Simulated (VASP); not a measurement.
# SiO2 (P1) in VASP: single point with r2SCAN

Aim: the single point of SiO2 with r2SCAN.

Program: VASP 6.6.1. These are calculated values, not measurements. Logs are shortened: lines on timing, memory, paths and dates and some standing lists are left out, and cuts for length are marked.

## 1. The cell of the first run

The typed cell holds 24 atoms: a = 4.982 Å, b = 4.982 Å, c = 13.926 Å, α = 90.00°, β = 90.00°, γ = 90.00°.

## 2. Single point, r2SCAN (atoms moved at random)

Input file INCAR:

```
SYSTEM = SiO2
ALGO = Normal
EDIFF = 1E-6
EFERMI = MIDGAP
ENCUT = 640
GGA_COMPAT = .FALSE.
ISIF = 2
ISMEAR = 0
ISYM = 0
LASPH = .TRUE.
LCHARG = .FALSE.
LMIXTAU = .TRUE.
LREAL = .FALSE.
LWAVE = .FALSE.
METAGGA = R2SCAN
NELM = 120
NSIM = 4
PREC = Accurate
SIGMA = 0.03
```

Input file KPOINTS:

```
k-points
0
Gamma
  3 3 1
```

Input file POSCAR:

```
SiO2
1.0
    4.9820000000      0.0000000000      0.0000000000
    0.0000000000      4.9820000000      0.0000000000
    0.0000000000      0.0000000000     13.9260000000
Si O
8 16
Direct
    0.8001420000      0.2078280000      0.3789870000
    0.7889460000      0.2130550000      0.8696210000
    0.7056700000      0.7004640000      0.2516640000
    0.7001290000      0.6919070000      0.7496990000
    0.2044860000      0.7999250000      0.1229180000
    0.1904830000      0.7976650000      0.6209500000
    0.2865320000      0.3059500000      0.0009080000
    0.2981560000      0.3129760000      0.5001920000
    0.1040230000      0.2392880000      0.4091700000
    0.1006450000      0.2285220000      0.9104160000
    0.2682230000      0.6062840000      0.0322170000
    0.2485560000      0.6010740000      0.5363130000
    0.9032810000      0.7579840000      0.1619980000
    0.8936030000      0.7695540000      0.6590450000
    0.7367540000      0.3932120000      0.2850200000
    0.7449570000      0.3904260000      0.7797310000
    0.6153430000      0.2581080000      0.4633410000
    0.5992560000      0.2547730000      0.9621840000
    0.7644520000      0.9012650000      0.3384340000
    0.7707850000      0.8979500000      0.8377320000
    0.4024930000      0.7471640000      0.2128870000
    0.3899460000      0.7521770000      0.7133340000
    0.2380290000      0.0995060000      0.0883350000
    0.2461320000      0.1037930000      0.5895530000
```

Potentials or basis: VASP PAW PBE potentials, release 64 (Si, O).

Run with:

```sh
$ cat potpaw_PBE.64/Si/POTCAR potpaw_PBE.64/O/POTCAR > POTCAR
$ mpirun -np 8 vasp_std > vasp.out
```

OUTCAR:

```text
SYSTEM = SiO2
   EDIFF = 1E-6
   EFERMI = MIDGAP
   ENCUT = 640
   ISIF = 2
   ISMEAR = 0
   ISYM = 0
   LASPH = .TRUE.
   LREAL = .FALSE.
   METAGGA = R2SCAN
   NELM = 120
   PREC = Accurate

 ion  position               nearest neighbor table
   1  0.800  0.208  0.379-  17 1.51   9 1.58  15 1.63  19 1.64   8 3.05   8 3.06   3 3.06   3 3.12

   2  0.789  0.213  0.870-  16 1.55  18 1.61  20 1.63  10 1.66   4 2.95   7 3.11   4 3.12   7 3.13

   3  0.706  0.700  0.252-  19 1.60  15 1.61  13 1.62  21 1.62   1 3.06   5 3.10   5 3.11   1 3.12

   4  0.700  0.692  0.750-  16 1.58  14 1.63  20 1.64  22 1.65   2 2.95   6 3.08   2 3.12
   5  0.204  0.800  0.123-  23 1.58  13 1.61  21 1.62  11 1.62   7 3.02   7 3.07   3 3.10   3 3.11

   6  0.190  0.798  0.621-  12 1.56  14 1.58  24 1.61  22 1.64   8 2.99   4 3.08   8 3.12
   7  0.287  0.306  0.001-  11 1.56  10 1.61  23 1.61  18 1.67   5 3.02   5 3.07   2 3.11   2 3.13

   8  0.298  0.313  0.500-  12 1.54   9 1.64  24 1.64  17 1.68   6 2.99   1 3.05   1 3.06   6 3.12

   9  0.104  0.239  0.409-   1 1.58   8 1.64
  10  0.101  0.229  0.910-   7 1.61   2 1.66
  11  0.268  0.606  0.032-   7 1.56   5 1.62
  12  0.249  0.601  0.536-   8 1.54   6 1.56
  13  0.903  0.758  0.162-   5 1.61   3 1.62
  14  0.894  0.770  0.659-   6 1.58   4 1.63
[... 8 lines left out ...]
  23  0.238  0.100  0.088-   5 1.58   7 1.61
  24  0.246  0.104  0.590-   6 1.61   8 1.64

IMPORTANT INFORMATION: All symmetrisations will be switched off!
NOSYMM: (Re-)initialisation of all symmetry stuff for point group C_1.

----------------------------------------------------------------------------------------

                                     Primitive cell

  volume of cell :     345.6478

  direct lattice vectors                    reciprocal lattice vectors
     4.982000000  0.000000000  0.000000000     0.200722601  0.000000000  0.000000000
     0.000000000  4.982000000  0.000000000     0.000000000  0.200722601  0.000000000
     0.000000000  0.000000000 13.926000000     0.000000000  0.000000000  0.071808129

  length of vectors
     4.982000000  4.982000000 13.926000000     0.200722601  0.200722601  0.071808129

  position of ions in fractional coordinates (direct lattice)
     0.800142000  0.207828000  0.378987000
     0.788946000  0.213055000  0.869621000
     0.705670000  0.700464000  0.251664000
     0.700129000  0.691907000  0.749699000
     0.204486000  0.799925000  0.122918000
     0.190483000  0.797665000  0.620950000
[... 16 lines left out ...]
     0.238029000  0.099506000  0.088335000
     0.246132000  0.103793000  0.589553000

  ion indices of the primitive-cell ions
   primitive index   ion index
                 1           1
                 2           2
                 3           3
                 4           4
                 5           5
                 6           6
[... 16 lines left out ...]
                23          23
                24          24

----------------------------------------------------------------------------------------

 KPOINTS: k-points

Automatic generation of k-mesh.
 Grid dimensions read from file:
 generate k-points for:    3    3    1

 Generating k-lattice:

  Cartesian coordinates                     Fractional coordinates (reciprocal lattice)
     0.066907534  0.000000000  0.000000000     0.333333333  0.000000000  0.000000000
     0.000000000  0.066907534  0.000000000     0.000000000  0.333333333  0.000000000
     0.000000000  0.000000000  0.071808129     0.000000000  0.000000000  1.000000000

  Length of vectors
     0.066907534  0.066907534  0.071808129

  Shift w.r.t. Gamma in fractional coordinates (k-lattice)
     0.000000000  0.000000000  0.000000000

 Subroutine IBZKPT returns following result:
 ===========================================

 Found      5 irreducible k-points:

 Following reciprocal coordinates:
            Coordinates               Weight
  0.000000  0.000000  0.000000      1.000000
  0.333333  0.000000  0.000000      2.000000
  0.000000  0.333333  0.000000      2.000000
  0.333333  0.333333  0.000000      2.000000
 -0.333333  0.333333  0.000000      2.000000
   k-points           NKPTS =      5   k-points in BZ     NKDIM =      5   number of bands    NBANDS=     80
   number of dos      NEDOS =    301   number of ions     NIONS =     24
   total plane-waves  NPLWV = 211680
   dimension x,y,z NGX =    42 NGY =   42 NGZ =  120
   dimension x,y,z NGXF=    84 NGYF=   84 NGZF=  240
   ions per type =               8  16
   NGX,Y,Z   is equivalent  to a cutoff of  14.02, 14.02, 14.33 a.u.
   NGXF,Y,Z  is equivalent  to a cutoff of  28.03, 28.03, 28.65 a.u.
 SYSTEM =  SiO2
   PREC   = accura    normal or accurate (medium, high low for compatibility)
   ISTART =      0    job   : 0-new  1-cont  2-samecut
   ICHARG =      2    charge: 1-file 2-atom 10-const
   ISPIN  =      1    spin polarized calculation?
   LNONCOLLINEAR =      F non collinear calculations
   LSORBIT =      F    spin-orbit coupling
   LASPH  =      T    aspherical Exc in radial PAW
   ENCUT  =  640.0 eV  47.04 Ry    6.86 a.u.  10.28 10.28 28.73*2*pi/ulx,y,z
   NELM   =    120;   NELMIN=  2; NELMDL= -5     # of ELM steps
   EDIFF  = 0.1E-05   stopping-criterion for ELM
   LREAL  =      F    real-space projection
   EDIFFG = 0.1E-04   stopping-criterion for IOM
   NSW    =      0    number of steps for IOM
   IBRION =     -1    ionic relax: 0-MD 1-quasi-New 2-CG
   NFREE  =      0    steps in history (QN), initial steepest desc. (CG)
   ISIF   =      2    stress and relaxation
   ISYM   =      0    0-nonsym 1-usesym 2-fastsym
   POTIM  = 0.5000    time-step for ionic-motion
   TEBEG  =    0.0;   TEEND  =   0.0 temperature during run

   SCALEE = 1.0000    scale energy and forces
   PSTRESS=    0.0 pullay stress
   NELECT =     128.0000    total number of electrons
   NUPDOWN=      -1.0000    fix difference up-down
   EMIN   =  10.00;   EMAX   =-10.00  energy-range for DOS
   EFERMI =   0.00;   METHOD = MIDGAP
   ISMEAR =     0;   SIGMA  =   0.03  broadening in eV -4-tet -1-fermi 0-gaus
   EFERMI_NEDOS =   21; number of points for ismear=-14 and -15
   IALGO  =     38    algorithm
   IMIX   =      4    mixing-type and parameters
     AMIX     =   0.40;   BMIX     =  1.00
     AMIX_MAG =   1.60;   BMIX_MAG =  1.00
  volume/ion in A,a.u.               =      14.40        97.19
  Fermi-wavevector in a.u.,A,eV,Ry     =   1.175620  2.221599 18.804365  1.382082
  Thomas-Fermi vector in A             =   2.311997
   LORBIT       =      0    0 simple, 1 ext, 2 COOP (PROOUT), +10 PAW based schemes
   METAGGA = R2SCAN    functional components
   LHFCALC =     F    Hartree Fock is set to
   AEXX    =    0.0000 exact exchange contribution
   IVDW    =     0    specifies the selected vdW correction
   LEPSILON=     F    determine dielectric tensor
   LRPA    =     F    only Hartree local field effects (RPA)

   CSHIFT  =0.1000    complex shift for real part using Kramers Kronig

   OMEGAMAX=  -1.0    maximum frequency
 non-spin polarized calculation
 Gauss-broadening in eV      SIGMA  =   0.03
  energy-cutoff  :      640.00
  volume of cell :      345.65
 maximum number of plane-waves:     12725
 NGX is ok and might be reduce to    42
   NGX = 21   NGY = 21   NGZ = 57

 number of electron     127.9999998 magnetization

 Free energy of the ion-electron system (eV)
  ---------------------------------------------------
  ext. energy  EPLUGINS =         0.00000000
  ---------------------------------------------------
  free energy    TOTEN  =      -237.30788893 eV

  energy without entropy =     -237.30788893  energy(sigma->0) =     -237.30788893

 E-fermi :   2.8456     XC(G=0):  -8.8267

 val. band max:       -0.1914343596   @ k =   0.0000   0.0000   0.0000
 cond. band min:       5.8825636959   @ k =   0.0000   0.0000   0.0000
 fundamental gap:      6.0739980555
 Fermi energy:         2.8455646681

 k-point     1 :       0.0000    0.0000    0.0000
  band No.  band energies     occupation
      1     -21.2746      2.00000
      2     -20.8601      2.00000
      3     -20.5604      2.00000
      4     -20.3189      2.00000
      5     -19.7655      2.00000
      6     -19.5985      2.00000
[... 68 lines left out ...]
     75      10.2069      0.00000
     76      10.2872      0.00000

 k-point     2 :       0.3333    0.0000    0.0000
  band No.  band energies     occupation
      1     -21.1699      2.00000
      2     -20.8137      2.00000
      3     -20.4394      2.00000
      4     -20.3050      2.00000
      5     -19.6571      2.00000
      6     -19.5375      2.00000
[... 68 lines left out ...]
     75       9.9744      0.00000
     76      10.1048      0.00000

 k-point     3 :       0.0000    0.3333    0.0000
  band No.  band energies     occupation
      1     -21.1089      2.00000
      2     -20.7358      2.00000
      3     -20.4695      2.00000
      4     -20.2098      2.00000
      5     -19.9235      2.00000
      6     -19.6675      2.00000
[... 68 lines left out ...]
     75      10.0400      0.00000
     76      10.1086      0.00000

 k-point     4 :       0.3333    0.3333    0.0000
  band No.  band energies     occupation
      1     -21.0070      2.00000
      2     -20.6742      2.00000
      3     -20.3377      2.00000
      4     -20.1049      2.00000
      5     -19.8537      2.00000
      6     -19.6022      2.00000
[... 68 lines left out ...]
     75      10.1655      0.00000
     76      10.2760      0.00000

 k-point     5 :      -0.3333    0.3333    0.0000
  band No.  band energies     occupation
      1     -21.0061      2.00000
      2     -20.6748      2.00000
      3     -20.3372      2.00000
      4     -20.1062      2.00000
      5     -19.8527      2.00000
      6     -19.6236      2.00000
[... 68 lines left out ...]
     75      10.1735      0.00000
     76      10.2408      0.00000
 [bands above 76 left out]

------------------------ aborting loop because EDIFF is reached ----------------------------------------

  FORCE on cell =-STRESS in cart. coord.  units (eV):
  Direction    XX          YY          ZZ          XY          YZ          ZX
  --------------------------------------------------------------------------------------
  -------------------------------------------------------------------------------------
  Total       -2.1782762      9.9796861      3.6690349     -1.0049992      0.7343689     -3.6544331
  in kB      -10.0969379     46.2587214     17.0070342     -4.6584611      3.4040116    -16.9393506
  external PRESSURE =      17.7229393 kB  Pullay stress =       0.0000000 kB

 VOLUME and BASIS-vectors are now :
 -----------------------------------------------------------------------------
  energy-cutoff  :      640.00
  volume of cell :      345.65
      direct lattice vectors                 reciprocal lattice vectors
     4.982000000  0.000000000  0.000000000     0.200722601  0.000000000  0.000000000
     0.000000000  4.982000000  0.000000000     0.000000000  0.200722601  0.000000000
     0.000000000  0.000000000 13.926000000     0.000000000  0.000000000  0.071808129

 POSITION                                       TOTAL-FORCE (eV/Angst)
 -----------------------------------------------------------------------------------
      3.98631      1.03540      5.27777         1.095181     -1.544556     -4.773358
      3.93053      1.06144     12.11034         1.622061     -3.234514      3.320948
      3.51565      3.48971      3.50467        -0.325737      0.197741     -0.900240
      3.48804      3.44708     10.44031        -0.945817      3.364083     -0.797155
      1.01875      3.98523      1.71176        -0.102621     -0.604284      0.925782
      0.94899      3.97397      8.64735         1.236801      1.905118      2.744709
[... 16 lines left out ...]
      1.18586      0.49574      1.23015         0.044836      1.454151     -0.382397
      1.22623      0.51710      8.21012         0.008565      0.910526     -1.210995
 -----------------------------------------------------------------------------------
    total drift:                                0.002345      0.001186     -0.000958

  FREE ENERGIE OF THE ION-ELECTRON SYSTEM (eV)
  ---------------------------------------------------
  free  energy   TOTEN  =      -237.3078889298 eV

  energy  without entropy=     -237.3078889298  energy(sigma->0) =     -237.30788893
```

Wall time 2.5 min (8 MPI ranks of Intel Xeon 6975P-C (Granite Rapids), shared host); peak memory 0.21 GiB.

What came out:

```yaml
Free_energy: -237.3079 eV
Pressure: 1.8 GPa
Largest_force: 5.871 eV/Å
Band_gap_on_the_k_mesh: 6.07 eV
```

Forces on the atoms (eV/Å):
```
Si   1.095 -1.545 -4.773
Si   1.622 -3.235  3.321
Si  -0.326  0.198 -0.900
Si  -0.946  3.364 -0.797
Si  -0.103 -0.604  0.926
Si   1.237  1.905  2.745
Si   1.600 -2.302 -1.483
Si   1.107 -4.114 -1.200
O    1.965  0.592  1.215
O   -0.969  0.737 -0.407
O   -0.440  1.416  0.822
O    0.272  0.925 -0.950
O    0.040 -0.195 -0.198
O   -1.276 -0.607  0.310
O    0.090 -0.038  0.685
O   -0.402  0.613 -1.363
O   -4.228  1.431  3.813
O   -0.893  0.614 -0.099
O    0.107  0.361  0.848
O   -0.563 -0.742 -0.803
O    0.109 -0.252 -0.055
O    0.849 -0.888 -0.063
O    0.045  1.454 -0.382
O    0.009  0.911 -1.211
```

Caveat: the k points lie up to 0.45 Å⁻¹ apart; the cell differs from its parent crystal (atoms moved at random); the PAW data sets were made with another functional, which shifts forces and pressure a little.
